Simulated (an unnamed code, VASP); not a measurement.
Lu4ZrO: VASP beside the unnamed code

Contents of INCAR:

```
SYSTEM = Lu4ZrO
ALGO     = Normal         ! electronic algorithm
EDIFF    = 1E-7           ! SCF threshold, eV
ENCUT    = 520            ! plane-wave cutoff, eV
GGA      = PE             ! functional
ISIF     = 2              ! what is computed and relaxed
ISMEAR   = 0              ! smearing method
LASPH    = .True.         ! aspherical terms in the spheres
LCHARG   = .True.         ! write CHGCAR
LELF     = .True.         ! ELF
LREAL    = .False.        ! projectors in reciprocal space
LVHAR    = .True.       
LWAVE    = .False.        ! write WAVECAR
NBANDS   = 68             ! bands
NELM     = 60             ! most SCF steps
PREC     = Accurate       ! precision mode
SIGMA    = 0.1            ! smearing width, eV
```

File KPOINTS:

```
k-points
0
Gamma
  4 4 4
  0 0 0
```

File POSCAR:

```
Lu4ZrO
1.0
    2.8190465700     -4.7458062600      0.0000000000
    2.8190465700      4.7458062600      0.0000000000
    0.0000000000      0.0000000000      4.4580706400
Lu Zr O
4 1 1
Direct
    0.1663979200      0.8336020800      0.0000000000
    0.8336020800      0.1663979200      0.0000000000
    0.0000000000      0.5000000000      0.5000000000
    0.5000000000      0.0000000000      0.5000000000
    0.5000000000      0.5000000000      0.0000000000
    0.0000000000      0.0000000000      0.5000000000
```

Input for the unnamed code:

```yaml
crystal:
  lattice:
    - [2.81904657, -4.74580626, 0.0]
    - [2.81904657, 4.74580626, 0.0]
    - [0.0, 0.0, 4.45807064]
  atoms:
    - { symbol: Lu, position: [0.16639792, 0.83360208, 0.0] }
    - { symbol: Lu, position: [0.83360208, 0.16639792, 0.0] }
    - { symbol: Lu, position: [0.0, 0.5, 0.5] }
    - { symbol: Lu, position: [0.5, 0.0, 0.5] }
    - { symbol: Zr, position: [0.5, 0.5, 0.0] }
    - { symbol: O, position: [0.0, 0.0, 0.5] }
basis:
  ecutwfc: 420
kpoints:
  mp_grid: { grid: [4, 4, 4] }
hamiltonian:
  xc: pbe
scf:
  occupations: { method: gaussian, width: 0.1 }
  lower_state_search: "off"
output:
  forces: true
  stress: true
  eigenvalues: true
```

Change from the starting cell: species swapped into the LaAlCu4 type (Cmmm, No. 65).

Alike in both runs: task single point; functional PBE; k mesh 4 × 4 × 4; occupations gaussian, width 0.1 eV; no spin polarisation.

|  | VASP | unnamed code |
| --- | --- | --- |
| version | VASP 6.6.1 | unnamed code |
| potentials or method | VASP PAW PBE potentials, release 64 (Lu, Zr_sv, O) | scalar-relativistic, plane waves, PAW |
| plane-wave cutoff (eV) | 520 | 420 |
| valence electrons in the cell | 118 | 118 |

|  | VASP | unnamed code | unnamed code less VASP |
| --- | --- | --- | --- |
| gap on the k mesh at the Fermi level (eV) | none | none | - |
| pressure (GPa) | 17.1 | 16.6 | -0.58 |
| traceless stress, the component that is largest in VASP (GPa) | -23.53 | -23.20 | +0.328 |
| rms of the force components (eV/Å) | 0.678 | 0.664 | -0.0147 |

Atom by atom the forces differ by 0.015 eV/Å (rms over components). A gap of «none» marks a metal or a gap that the smearing closes.

Spin-orbit coupling is off throughout.

Time and hardware:

|  | VASP | unnamed code |
| --- | --- | --- |
| wall time | not given | 18 s |
| run on | 1 core | 1 thread |
| processor | AMD EPYC 9R45 (Zen 5) | Arm Neoverse V1 |
| launch command | `mpirun -np 1 vasp_std > vasp.out` | `dft run input.yaml --threads 1 --pin off --max-ram 2560MiB --backend cpu --events-out ev --progress --plain --runs-dir out` |

Each time is that of a single run on a shared host, so it is rough. A run may also have computed things that aren't shown. The unnamed code was a development build. These times show the scale of the cost.
